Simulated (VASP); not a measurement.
# SnTe (F-43m) in VASP: further runs

Runs on SnTe. Level: PBEsol. Tasks: single point.

Everything below comes from runs of VASP 6.6.1. Logs are shortened: lines on timing, memory, paths and dates and some standing lists are left out, and cuts for length are marked.

## Step 1: The cell of the first run

Symmetry: F-43m, No. 216, cubic system. The conventional cell has a = 7.222 Å, b = 7.222 Å, c = 7.222 Å, α = 90.00°, β = 90.00°, γ = 90.00°. Sn (site symmetry -43m) has 4 Te at 3.13 Å within 4.1 Å. Te (site symmetry -43m) has 4 Sn at 3.13 Å within 4.1 Å.

## Step 2: Single point, PBEsol

Input file INCAR:

```
SYSTEM = SnTe
  PREC = Accurate
  ENCUT = 500
  EDIFF = 1E-6
  ISMEAR = 0
  SIGMA = 0.01
  LREAL = .FALSE.
  LASPH = .TRUE.
  NELM = 120
  ALGO = Normal
  ISIF = 2
  LWAVE = .FALSE.
  LCHARG = .FALSE.
  GGA = PS
  NBANDS = 17
  GGA_COMPAT = .FALSE.
```

Input file KPOINTS:

```
Automatic mesh
0
G
  6 6 6
  0 0 0
```

Input file POSCAR:

```
SnTe
1.0
    5.1069320000      0.0000000000      0.0000000000
    2.5534660000      4.4227328474      0.0000000000
    2.5534660000      1.4742442825      4.1697925170
Sn Te
1 1
Direct
    0.0000000000      0.0000000000      0.0000000000
    0.7500000000      0.7500000000      0.7500000000
```

Potentials or basis: VASP PAW PBE potentials, release 64 (Sn_d, Te).

Started as:

```console
> cat potpaw_PBE.64/Sn_d/POTCAR potpaw_PBE.64/Te/POTCAR > POTCAR
> mpirun -np 1 vasp_std > vasp.out
```

OUTCAR:

```text
SYSTEM = SnTe
   PREC = Accurate
   ENCUT = 500
   EDIFF = 1E-6
   ISMEAR = 0
   LREAL = .FALSE.
   LASPH = .TRUE.
   NELM = 120
   ISIF = 2
   GGA = PS

 ion  position               nearest neighbor table
   1  0.000  0.000  0.000-   2 3.13   2 3.13   2 3.13   2 3.13
   2  0.750  0.750  0.750-   1 3.13   1 3.13   1 3.13   1 3.13

  LATTYP: Found a face centered cubic cell.
 ALAT       =     7.2222924965

  Lattice vectors:

 A1 = (   5.1069320000,   0.0000000000,   0.0000000000)
 A2 = (   2.5534660000,   4.4227328474,   0.0000000000)
 A3 = (   2.5534660000,   1.4742442825,   4.1697925170)

Analysis of symmetry for initial positions (statically):
=====================================================================
 Subroutine PRICEL returns:
 Original cell was already a primitive cell.

 Routine SETGRP: Setting up the symmetry group for a
 face centered cubic supercell.

 Subroutine GETGRP returns: Found 24 space group operations
 (whereof 24 operations were pure point group operations)
 out of a pool of 48 trial point group operations.

The static configuration has the point symmetry T_d .

Analysis of symmetry for dynamics (positions and initial velocities):
=====================================================================
 Subroutine PRICEL returns:
 Original cell was already a primitive cell.

 Routine SETGRP: Setting up the symmetry group for a
 face centered cubic supercell.

 Subroutine GETGRP returns: Found 24 space group operations
 (whereof 24 operations were pure point group operations)
 out of a pool of 48 trial point group operations.

The dynamic configuration has the point symmetry T_d .

 Subroutine INISYM returns: Found 24 space group operations
 (whereof 24 operations are pure point group operations),
 and found     1 'primitive' translations

----------------------------------------------------------------------------------------

                                     Primitive cell

  volume of cell :      94.1814

  direct lattice vectors                    reciprocal lattice vectors
     5.106932000  0.000000000  0.000000000     0.195812280 -0.113052273 -0.079940029
     2.553466000  4.422732847  0.000000000     0.000000000  0.226104545 -0.079940029
     2.553466000  1.474244282  4.169792517     0.000000000  0.000000000  0.239820086

  length of vectors
     5.106932000  5.106932000  5.106932000     0.239820086  0.239820086  0.239820086

  position of ions in fractional coordinates (direct lattice)
     0.000000000  0.000000000  0.000000000
     0.750000000  0.750000000  0.750000000

  ion indices of the primitive-cell ions
   primitive index   ion index
                 1           1
                 2           2

----------------------------------------------------------------------------------------

 KPOINTS: Automatic mesh

Automatic generation of k-mesh.
 Grid dimensions read from file:
 generate k-points for:    6    6    6

 Generating k-lattice:

  Cartesian coordinates                     Fractional coordinates (reciprocal lattice)
     0.032635380 -0.018842045 -0.013323338     0.166666667  0.000000000  0.000000000
     0.000000000  0.037684091 -0.013323338     0.000000000  0.166666667  0.000000000
     0.000000000  0.000000000  0.039970014     0.000000000  0.000000000  0.166666667

  Length of vectors
     0.039970014  0.039970014  0.039970014

  Shift w.r.t. Gamma in fractional coordinates (k-lattice)
     0.000000000  0.000000000  0.000000000

 Subroutine IBZKPT returns following result:
 ===========================================

 Found     16 irreducible k-points:

 Following reciprocal coordinates:
            Coordinates               Weight
  0.000000  0.000000  0.000000      1.000000
  0.166667  0.000000 -0.000000      8.000000
  0.333333 -0.000000 -0.000000      8.000000
  0.500000  0.000000 -0.000000      4.000000
  0.166667  0.166667 -0.000000      6.000000
  0.333333  0.166667 -0.000000     24.000000
[... 8 lines left out ...]
 -0.333333  0.333333  0.166667     24.000000
 -0.333333  0.500000  0.166667     12.000000
   k-points           NKPTS =     16   k-points in BZ     NKDIM =     16   number of bands    NBANDS=     17
   number of dos      NEDOS =    301   number of ions     NIONS =      2
   total plane-waves  NPLWV =  64000
   dimension x,y,z NGX =    40 NGY =   40 NGZ =   40
   dimension x,y,z NGXF=    80 NGYF=   80 NGZF=   80
   ions per type =               1   1
   NGX,Y,Z   is equivalent  to a cutoff of  13.02, 13.02, 13.02 a.u.
   NGXF,Y,Z  is equivalent  to a cutoff of  26.04, 26.04, 26.04 a.u.
 SYSTEM =  SnTe
   PREC   = accura    normal or accurate (medium, high low for compatibility)
   ISTART =      0    job   : 0-new  1-cont  2-samecut
   ICHARG =      2    charge: 1-file 2-atom 10-const
   ISPIN  =      1    spin polarized calculation?
   LNONCOLLINEAR =      F non collinear calculations
   LSORBIT =      F    spin-orbit coupling
   LASPH  =      T    aspherical Exc in radial PAW
   ENCUT  =  500.0 eV  36.75 Ry    6.06 a.u.   9.31  9.31  9.31*2*pi/ulx,y,z
   NELM   =    120;   NELMIN=  2; NELMDL= -5     # of ELM steps
   EDIFF  = 0.1E-05   stopping-criterion for ELM
   LREAL  =      F    real-space projection
   EDIFFG = 0.1E-04   stopping-criterion for IOM
   NSW    =      0    number of steps for IOM
   IBRION =     -1    ionic relax: 0-MD 1-quasi-New 2-CG
   NFREE  =      0    steps in history (QN), initial steepest desc. (CG)
   ISIF   =      2    stress and relaxation
   ISYM   =      2    0-nonsym 1-usesym 2-fastsym
   POTIM  = 0.5000    time-step for ionic-motion
   TEBEG  =    0.0;   TEEND  =   0.0 temperature during run
   PSTRESS=    0.0 pullay stress
   NELECT =      20.0000    total number of electrons
   NUPDOWN=      -1.0000    fix difference up-down
   EMIN   =  10.00;   EMAX   =-10.00  energy-range for DOS
   EFERMI =   0.00;   METHOD = LEGACY
   ISMEAR =     0;   SIGMA  =   0.01  broadening in eV -4-tet -1-fermi 0-gaus
   EFERMI_NEDOS =   21; number of points for ismear=-14 and -15
   IALGO  =     38    algorithm
   IMIX   =      4    mixing-type and parameters
     AMIX     =   0.40;   BMIX     =  1.00
     AMIX_MAG =   1.60;   BMIX_MAG =  1.00
  volume/ion in A,a.u.               =      47.09       317.78
  Fermi-wavevector in a.u.,A,eV,Ry     =   0.976704  1.845703 12.979294  0.953951
  Thomas-Fermi vector in A             =   2.107344
   LORBIT       =      0    0 simple, 1 ext, 2 COOP (PROOUT), +10 PAW based schemes
   GGA     = PS    functional components
   LHFCALC =     F    Hartree Fock is set to
   AEXX    =    0.0000 exact exchange contribution
   IVDW    =     0    specifies the selected vdW correction
   LEPSILON=     F    determine dielectric tensor
   LRPA    =     F    only Hartree local field effects (RPA)
 non-spin polarized calculation
 Gauss-broadening in eV      SIGMA  =   0.01
  energy-cutoff  :      500.00
  volume of cell :       94.18
 maximum number of plane-waves:      2421
 NGX is ok and might be reduce to    40

 number of electron      19.9999999 magnetization

 Free energy of the ion-electron system (eV)
  ---------------------------------------------------
  ext. energy  EPLUGINS =         0.00000000
  ---------------------------------------------------
  free energy    TOTEN  =        -7.60179232 eV

  energy without entropy =       -7.60179232  energy(sigma->0) =       -7.60179232

 E-fermi :   2.9404     XC(G=0):  -7.6266

 val. band max:        2.8757690387   @ k =  -0.3333   0.5000   0.1667
 cond. band min:       3.1028484930   @ k =   0.5000   0.5000  -0.0000
 fundamental gap:      0.2270794543
 Fermi energy:         2.9404226425

 k-point     1 :       0.0000    0.0000    0.0000
  band No.  band energies     occupation
      1     -18.6589      2.00000
      2     -18.6589      2.00000
      3     -18.6589      2.00000
      4     -18.6497      2.00000
      5     -18.6497      2.00000
      6      -8.5049      2.00000
[... 9 lines left out ...]
     16       9.4611      0.00000
     17      10.5683      0.00000

 k-point     2 :       0.1667    0.0000   -0.0000
  band No.  band energies     occupation
      1     -18.6593      2.00000
      2     -18.6586      2.00000
      3     -18.6586      2.00000
      4     -18.6496      2.00000
      5     -18.6496      2.00000
      6      -8.3899      2.00000
[... 9 lines left out ...]
     16       8.9384      0.00000
     17      10.0794      0.00000

 k-point     3 :       0.3333   -0.0000   -0.0000
  band No.  band energies     occupation
      1     -18.6599      2.00000
      2     -18.6579      2.00000
      3     -18.6579      2.00000
      4     -18.6496      2.00000
      5     -18.6496      2.00000
      6      -8.1235      2.00000
[... 9 lines left out ...]
     16       9.0728      0.00000
     17      10.2969      0.00000

 k-point     4 :       0.5000    0.0000   -0.0000
  band No.  band energies     occupation
      1     -18.6602      2.00000
      2     -18.6576      2.00000
      3     -18.6576      2.00000
      4     -18.6495      2.00000
      5     -18.6495      2.00000
      6      -7.9642      2.00000
[... 9 lines left out ...]
     16       9.8900      0.00000
     17       9.8900      0.00000
[... 183 lines left out ...]
      1     -18.6609      2.00000
      2     -18.6573      2.00000
      3     -18.6568      2.00000
      4     -18.6500      2.00000
      5     -18.6492      2.00000
      6      -7.9210      2.00000
[... 9 lines left out ...]
     16      10.3170      0.00000
     17      11.3499      0.00000

 k-point    15 :      -0.3333    0.3333    0.1667
  band No.  band energies     occupation
      1     -18.6610      2.00000
      2     -18.6573      2.00000
      3     -18.6565      2.00000
      4     -18.6499      2.00000
      5     -18.6493      2.00000
      6      -7.8021      2.00000
[... 9 lines left out ...]
     16      10.1487      0.00000
     17      11.1913      0.00000

 k-point    16 :      -0.3333    0.5000    0.1667
  band No.  band energies     occupation
      1     -18.6616      2.00000
      2     -18.6569      2.00000
      3     -18.6561      2.00000
      4     -18.6501      2.00000
      5     -18.6491      2.00000
      6      -7.7425      2.00000
[... 9 lines left out ...]
     16      10.8868      0.00000
     17      10.9175      0.00000

------------------------ aborting loop because EDIFF is reached ----------------------------------------

  FORCE on cell =-STRESS in cart. coord.  units (eV):
  Direction    XX          YY          ZZ          XY          YZ          ZX
  --------------------------------------------------------------------------------------
  -------------------------------------------------------------------------------------
  Total       -0.8081680     -0.8081680     -0.8081680      0.0000000     -0.0000000      0.0000000
  in kB      -13.7482366    -13.7482366    -13.7482366      0.0000000     -0.0000000      0.0000000
  external PRESSURE =     -13.7482366 kB  Pullay stress =       0.0000000 kB

 VOLUME and BASIS-vectors are now :
 -----------------------------------------------------------------------------
  energy-cutoff  :      500.00
  volume of cell :       94.18
      direct lattice vectors                 reciprocal lattice vectors
     5.106932000  0.000000000  0.000000000     0.195812280 -0.113052273 -0.079940029
     2.553466000  4.422732847  0.000000000     0.000000000  0.226104545 -0.079940029
     2.553466000  1.474244282  4.169792517     0.000000000  0.000000000  0.239820086

 POSITION                                       TOTAL-FORCE (eV/Angst)
 -----------------------------------------------------------------------------------
      0.00000      0.00000      0.00000         0.000000      0.000000     -0.000000
      7.66040      4.42273      3.12734        -0.000000     -0.000000      0.000000
 -----------------------------------------------------------------------------------
    total drift:                                0.000000      0.000000     -0.000000

  FREE ENERGIE OF THE ION-ELECTRON SYSTEM (eV)
  ---------------------------------------------------
  free  energy   TOTEN  =        -7.6017923164 eV

  energy  without entropy=       -7.6017923164  energy(sigma->0) =       -7.60179232
```

Wall time 21 s (1 thread of Intel Xeon (Emerald Rapids), shared host); peak memory 0.24 GiB.

What came out:

```yaml
Free_energy: -7.6018 eV
Pressure: -1.4 GPa
Band_gap_on_the_k_mesh: 0.23 eV (least direct gap 0.76 eV)
```

Levels at points of the mesh, in eV from the valence-band top:
| k point | band 6 | band 7 | band 8 | band 9 | band 10 | band 11 | band 12 | band 13 | band 14 | band 15 |
| --- | --- | --- | --- | --- | --- | --- | --- | --- | --- | --- |
| (0.00, 0.00, 0.00) | -11.38 | -5.05 | -1.76 | -1.76 | -1.76 | 1.16 | 1.16 | 1.16 | 4.14 | 6.59 |
| (0.50, 0.00, 0.00) | -10.84 | -6.86 | -2.30 | -2.30 | -1.90 | 1.96 | 1.96 | 3.54 | 5.71 | 6.44 |
| (0.50, 0.50, 0.00) | -10.62 | -7.22 | -2.96 | -2.96 | -0.53 | 0.23 | 4.04 | 4.04 | 5.50 | 6.49 |

Caveat: semilocal functionals underestimate gaps, and a narrow one can read as zero; the PAW data sets were made with another functional, which shifts forces and pressure a little; spin-orbit coupling is left out, which moves the levels of the heavy elements. A k mesh can miss the band edges.

## Step 3: Single point, PBEsol, non-collinear spin, zero start, spin-orbit coupling

Input file INCAR:

```
PREC     = Accurate       # precision mode
ENCUT    = 500            # plane-wave cutoff, eV
EDIFF    = 1E-6           # SCF threshold, eV
ISMEAR   = 0              # smearing method
SIGMA    = 0.01           # smearing width, eV
LREAL    = False          # projectors in reciprocal space
LASPH    = True           # aspherical terms in the spheres
NELM     = 200            # most SCF steps
ALGO     = Normal         # electronic algorithm
ISIF     = 2              # what is computed and relaxed
LWAVE    = False          # write WAVECAR
LCHARG   = False          # write CHGCAR
MAGMOM   = 0 0 0 0 0 0    # initial moments
LORBIT   = 11             # projections on sites
LSORBIT  = True           # spin-orbit coupling
GGA_COMPAT= False        
LORBMOM  = True         
GGA      = PS             # functional
NBANDS   = 32             # bands
```

Input file KPOINTS:

```
Automatic mesh
0
Gamma
  6 6 6
```

POSCAR is that of step 2.

Potentials or basis: VASP PAW PBE potentials, release 64 (Sn_d, Te).

Started as:

```console
> cat potpaw_PBE.64/Sn_d/POTCAR potpaw_PBE.64/Te/POTCAR > POTCAR
> mpirun -np 1 vasp_ncl > vasp.out
```

Run time: 3 min. Hardware: 1 thread of Intel Xeon (Emerald Rapids), shared host; peak memory 0.53 GiB.

Results (log left out):

* Free energy: -7.7651 eV
* Pressure: -1.3 GPa
* Net moment: 0.00 μB per cell
* Valence electrons inside the program's atomic spheres: Sn 12.05; Te 3.35

Moments on the atoms (μB; x, y, z):
```
Sn  0.00 0.00 0.00
Te  0.00 0.00 0.00
```

Caveat: the PAW data sets were made with another functional, which shifts forces and pressure a little.
